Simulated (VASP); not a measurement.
# MgS (an interface model) in VASP: further runs, part 2 of 2

VASP 6.6.1. The steps go on from the part before.

## Step 4: Single point, PBEsol

INCAR

```
PREC     = Accurate       # precision mode
ENCUT    = 520            # plane-wave cutoff, eV
EDIFF    = 1E-6           # SCF threshold, eV
ISMEAR   = 0              # smearing method
SIGMA    = 0.03           # smearing width, eV
LREAL    = F              # projectors in reciprocal space
LASPH    = T              # aspherical terms in the spheres
NELM     = 120            # most SCF steps
ALGO     = Normal         # electronic algorithm
ISIF     = 2              # what is computed and relaxed
LWAVE    = F              # write WAVECAR
LCHARG   = F              # write CHGCAR
GGA      = PS             # functional
NBANDS   = 66             # bands
GGA_COMPAT= F
```

KPOINTS

```
regular mesh
0
Gamma
  9 9 1
```

POSCAR

```
MgS
1.0
    3.9962471768      0.0000000000      0.0000000000
   -1.9981235884      3.4608515749      0.0000000000
    0.0000000000      0.0000000000     39.1082421901
Mg S
12 12
Direct
    0.0000000000      0.0000000000      0.0001828192
    0.3333333333      0.6666666667      0.0830674346
    0.6666666667      0.3333333333      0.1665022137
    0.0000000000      0.0000000000      0.2499186857
    0.3333333333      0.6666666667      0.3333367385
    0.6666666667      0.3333333333      0.4167529264
    0.0000000000      0.0000000000      0.5001828192
    0.6666666667      0.3333333333      0.5830674346
    0.3333333333      0.6666666667      0.6665022137
    0.0000000000      0.0000000000      0.7499186857
    0.6666666667      0.3333333333      0.8333367385
    0.3333333333      0.6666666667      0.9167529264
    0.0000000000      0.0000000000      0.0626130939
    0.3333333333      0.6666666667      0.1456867691
    0.6666666667      0.3333333333      0.2291091822
    0.0000000000      0.0000000000      0.3125264160
    0.3333333333      0.6666666667      0.3959448360
    0.6666666667      0.3333333333      0.4793589552
    0.0000000000      0.0000000000      0.5626130939
    0.6666666667      0.3333333333      0.6456867691
    0.3333333333      0.6666666667      0.7291091822
    0.0000000000      0.0000000000      0.8125264160
    0.6666666667      0.3333333333      0.8959448360
    0.3333333333      0.6666666667      0.9793589552
```

Potentials or basis: VASP PAW PBE potentials, release 64 (Mg, S).

Command:

```
cat potpaw_PBE.64/Mg/POTCAR potpaw_PBE.64/S/POTCAR > POTCAR
mpirun -np 1 vasp_std > vasp.out
```

OUTCAR:

```text
PREC = Accurate
   ENCUT = 520
   EDIFF = 1E-6
   ISMEAR = 0
   LREAL = F
   LASPH = T
   NELM = 120
   ISIF = 2
   GGA = PS

 ion  position               nearest neighbor table
   1  0.000  0.000  0.000-  13 2.44  24 2.45  24 2.45  24 2.45
   2  0.333  0.667  0.083-  13 2.44  13 2.44  13 2.44  14 2.45
   3  0.667  0.333  0.167-  14 2.45  14 2.45  14 2.45  15 2.45
   4  0.000  0.000  0.250-  15 2.45  15 2.45  15 2.45  16 2.45
   5  0.333  0.667  0.333-  16 2.45  16 2.45  16 2.45  17 2.45
   6  0.667  0.333  0.417-  17 2.45  17 2.45  17 2.45  18 2.45
[... 16 lines left out ...]
  23  0.667  0.333  0.896-  12 2.45  12 2.45  12 2.45  11 2.45
  24  0.333  0.667  0.979-   1 2.45   1 2.45   1 2.45  12 2.45

  LATTYP: Found a hexagonal cell.
 ALAT       =     3.9962471768
 C/A-ratio  =     9.7862420566

  Lattice vectors:

 A1 = (   3.9962471768,   0.0000000000,   0.0000000000)
 A2 = (  -1.9981235884,   3.4608515749,   0.0000000000)
 A3 = (   0.0000000000,   0.0000000000,  39.1082421901)

Analysis of symmetry for initial positions (statically):
=====================================================================
 Subroutine PRICEL returns:
 Original cell was already a primitive cell.

 Routine SETGRP: Setting up the symmetry group for a
 hexagonal supercell.

 Subroutine GETGRP returns: Found 12 space group operations
 (whereof  6 operations were pure point group operations)
 out of a pool of 24 trial point group operations.

The static configuration has the point symmetry C_3v.
 The point group associated with its full space group is C_6v.

Analysis of symmetry for dynamics (positions and initial velocities):
=====================================================================
 Subroutine PRICEL returns:
 Original cell was already a primitive cell.

 Routine SETGRP: Setting up the symmetry group for a
 hexagonal supercell.

[... 158 lines left out ...]
  Fermi-wavevector in a.u.,A,eV,Ry     =   0.920020  1.738586 11.516477  0.846437
  Thomas-Fermi vector in A             =   2.045279
   LORBIT       =      0    0 simple, 1 ext, 2 COOP (PROOUT), +10 PAW based schemes
   GGA     = PS    functional components
   LHFCALC =     F    Hartree Fock is set to
   AEXX    =    0.0000 exact exchange contribution
   IVDW    =     0    specifies the selected vdW correction
   LEPSILON=     F    determine dielectric tensor
   LRPA    =     F    only Hartree local field effects (RPA)
 non-spin polarized calculation
 Gauss-broadening in eV      SIGMA  =   0.03
  energy-cutoff  :      520.00
  volume of cell :      540.88
 maximum number of plane-waves:     14671
 NGX is ok and might be reduce to    30
   NGX = 15   NGY = 15   NGZ =145

 number of electron      96.0000015 magnetization

 Free energy of the ion-electron system (eV)
  ---------------------------------------------------
  ext. energy  EPLUGINS =         0.00000000
  ---------------------------------------------------
  free energy    TOTEN  =      -107.04526564 eV

  energy without entropy =     -107.04526564  energy(sigma->0) =     -107.04526564

 E-fermi :   1.2391     XC(G=0):  -8.6012

 val. band max:        1.0508733021   @ k =   0.0000   0.0000   0.0000
 cond. band min:       4.3847718747   @ k =   0.0000   0.0000   0.0000
 fundamental gap:      3.3338985725
 Fermi energy:         1.2390924026

 k-point     1 :       0.0000    0.0000    0.0000
  band No.  band energies     occupation
      1     -10.2535      2.00000
      2     -10.2258      2.00000
      3     -10.1953      2.00000
      4     -10.0990      2.00000
      5     -10.0876      2.00000
      6      -9.9270      2.00000
[... 745 lines left out ...]
     59       7.3005      0.00000
     60       7.3005      0.00000
 [bands above 60 left out]

------------------------ aborting loop because EDIFF is reached ----------------------------------------

  FORCE on cell =-STRESS in cart. coord.  units (eV):
  Direction    XX          YY          ZZ          XY          YZ          ZX
  --------------------------------------------------------------------------------------
  -------------------------------------------------------------------------------------
  Total        0.0562775      0.0562775     -0.2501203      0.0000000      0.0000000      0.0000000
  in kB        0.1667023      0.1667023     -0.7408938      0.0000000      0.0000000      0.0000000
  external PRESSURE =      -0.1358297 kB  Pullay stress =       0.0000000 kB

 VOLUME and BASIS-vectors are now :
 -----------------------------------------------------------------------------
  energy-cutoff  :      520.00
  volume of cell :      540.88
      direct lattice vectors                 reciprocal lattice vectors
     3.996247177  0.000000000  0.000000000     0.250234772  0.144473113  0.000000000
    -1.998123588  3.460851575  0.000000000     0.000000000  0.288946226  0.000000000
     0.000000000  0.000000000 39.108242190     0.000000000  0.000000000  0.025570057

 POSITION                                       TOTAL-FORCE (eV/Angst)
 -----------------------------------------------------------------------------------
      0.00000      0.00000      0.00715         0.000000     -0.000000     -0.002237
     -0.00000      2.30723      3.24862         0.000000      0.000000     -0.001369
      1.99812      1.15362      6.51161         0.000000     -0.000000     -0.001599
      0.00000      0.00000      9.77388         0.000000     -0.000000     -0.001770
     -0.00000      2.30723     13.03621         0.000000     -0.000000     -0.001838
      1.99812      1.15362     16.29847         0.000000     -0.000000     -0.001406
[... 16 lines left out ...]
      1.99812      1.15362     35.03883        -0.000000     -0.000000      0.001734
     -0.00000      2.30723     38.30101         0.000000     -0.000000      0.001289
 -----------------------------------------------------------------------------------
    total drift:                               -0.000000     -0.000000      0.000070

  FREE ENERGIE OF THE ION-ELECTRON SYSTEM (eV)
  ---------------------------------------------------
  free  energy   TOTEN  =      -107.0452656405 eV

  energy  without entropy=     -107.0452656405  energy(sigma->0) =     -107.04526564
```

OSZICAR:

```text
N       E                     dE             d eps       ncg     rms          rms(c)
DAV:   1     0.459835545446E+03    0.45984E+03   -0.36427E+04  1584   0.118E+03
DAV:   2    -0.574701210026E+02   -0.51731E+03   -0.49366E+03  2096   0.190E+02
DAV:   3    -0.111701104830E+03   -0.54231E+02   -0.53971E+02  1934   0.670E+01
DAV:   4    -0.112802588590E+03   -0.11015E+01   -0.10995E+01  1920   0.116E+01
DAV:   5    -0.112827967037E+03   -0.25378E-01   -0.25367E-01  1912   0.182E+00    0.130E+01
DAV:   6    -0.107507820717E+03    0.53201E+01   -0.11916E+01  1792   0.767E+00    0.101E+01
DAV:   7    -0.107029346582E+03    0.47847E+00   -0.18556E+00  1896   0.306E+00    0.710E+00
DAV:   8    -0.107048768668E+03   -0.19422E-01   -0.10402E-01  1880   0.134E+00    0.240E+00
DAV:   9    -0.107042499706E+03    0.62690E-02   -0.17840E-02  1912   0.396E-01    0.426E-01
DAV:  10    -0.107044513799E+03   -0.20141E-02   -0.16340E-03  1888   0.138E-01    0.208E-01
DAV:  11    -0.107045257474E+03   -0.74368E-03   -0.74664E-04  1840   0.876E-02    0.711E-02
DAV:  12    -0.107045247791E+03    0.96829E-05   -0.14859E-05  2000   0.143E-02    0.461E-02
DAV:  13    -0.107045258969E+03   -0.11178E-04   -0.20708E-05  2296   0.142E-02    0.223E-02
DAV:  14    -0.107045265404E+03   -0.64351E-05   -0.74860E-06  1832   0.899E-03    0.198E-02
DAV:  15    -0.107045265640E+03   -0.23620E-06   -0.18823E-06  1368   0.474E-03
   1 F= -.10704527E+03 E0= -.10704527E+03  d E =-.227575E-20
```

stdout:

```text
POSCAR found type information on POSCAR MgS
 POSCAR found :  2 types and      24 ions
 scaLAPACK will be used
 -----------------------------------------------------------------------------
|                                                                             |
|                                                                             |
|     You have a (more or less) 'large supercell' and for larger cells it     |
|     might be more efficient to use real-space projection operators.         |
|     Therefore, try LREAL= Auto in the INCAR file.                           |
|     Mind: For very accurate calculation, you might also keep the            |
|     reciprocal projection scheme (i.e. LREAL=.FALSE.).                      |
|                                                                             |
 -----------------------------------------------------------------------------

 -----------------------------------------------------------------------------
|                                                                             |
|                                                                             |
|     You enforced a specific xc type in the INCAR file but a different       |
|     I HOPE YOU KNOW WHAT YOU ARE DOING!                                     |
|                                                                             |
 -----------------------------------------------------------------------------

 LDA part: xc-table for (Slater+PW92), standard interpolation
 POSCAR, INCAR and KPOINTS ok, starting setup
 FFT: planning ... GRIDC
 FFT: planning ... GRID_SOFT
 FFT: planning ... GRID
 WAVECAR not read
 entering main loop
```

Wall time 12 min (1 thread of Oxide Virtual Turin-like, shared host); peak memory 0.68 GiB.

Results:

- Free energy: -107.0453 eV
- Pressure: 0.0 GPa
- Band gap on the k mesh: 3.33 eV

Forces on the atoms (eV/Å):
```
Mg   0.000  0.000 -0.002
Mg   0.000  0.000 -0.001
Mg   0.000  0.000 -0.002
Mg   0.000  0.000 -0.002
Mg   0.000  0.000 -0.002
Mg   0.000  0.000 -0.001
Mg   0.000  0.000 -0.002
Mg   0.000  0.000 -0.001
Mg   0.000  0.000 -0.002
Mg   0.000  0.000 -0.002
Mg   0.000  0.000 -0.002
Mg   0.000  0.000 -0.001
S    0.000  0.000  0.002
S    0.000  0.000  0.002
S    0.000  0.000  0.002
S    0.000  0.000  0.002
S    0.000  0.000  0.002
S    0.000  0.000  0.001
S    0.000  0.000  0.002
S    0.000  0.000  0.002
S    0.000  0.000  0.002
S    0.000  0.000  0.002
S    0.000  0.000  0.002
S    0.000  0.000  0.001
```

Stress tensor (GPa, compression positive):
```
 0.02  0.00  0.00
 0.00  0.02  0.00
 0.00  0.00 -0.07
```

Caveat: the PAW data sets were made with another functional, which shifts forces and pressure a little.
